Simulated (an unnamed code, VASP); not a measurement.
## One calculation of HfN, two programs

```xyz
2
Lattice="0.0000 2.1912 2.2929 2.1912 0.0000 2.2929 2.1912 2.1912 0.0000" Properties=species:S:1:pos:R:3 pbc="T T T"
Hf    0.0000    0.0000    0.0000
N     2.1912    2.1912    2.2929
```

Change from the starting cell: strain -0.030 along x and y, +0.015 along z, atoms carried along.

Alike in both runs: task single point; functional r2SCAN; k mesh 18 × 18 × 18; occupations gaussian, width 0.15 eV; no spin polarisation.

|  | VASP | unnamed code |
| --- | --- | --- |
| version | VASP 6.6.1 | unnamed code |
| potentials or method | VASP PAW PBE potentials, release 64 (Hf_pv, N) | scalar-relativistic, plane waves, PAW |
| plane-wave cutoff (eV) | 520 | 500 |
| valence electrons in the cell | 15 | 31 |

The unnamed code gave:

- gap on the k mesh at the Fermi level (eV): none
- pressure (GPa): 17.5
- traceless stress, the component that is largest in VASP (GPa): -17.63

**Question.** What did VASP give for the same quantities?

**Answer.** gap on the k mesh at the Fermi level (eV): none; pressure (GPa): 14.7; traceless stress, the component that is largest in VASP (GPa): -17.41.

VASP's potentials were made for PBE, not for r2SCAN. A gap of «none» marks a metal or a gap that the smearing closes. VASP's potentials hold 15 valence electrons a cell and the unnamed code's 31, so a difference there can come from the potentials and not from the codes.

Neither program's run includes spin-orbit coupling.

How long it took:

|  | VASP | unnamed code |
| --- | --- | --- |
| wall time | not given | 60 s |
| run on | 1 core | 1 thread |
| processor | virtual AMD Turin | Intel Xeon at 2.5 GHz (Skylake/Cascade Lake) |
| launch command | `mpirun -np 1 vasp_std > vasp.out` | `dft run input.yaml --threads 1 --pin off --max-ram 2560MiB --backend cpu --events-out ev --progress --plain --runs-dir out` |

Each time is that of a single run on a host shared with other jobs, which can slow it. A time includes anything else that the run computed. The unnamed code was a development build. These times show the scale of the cost.
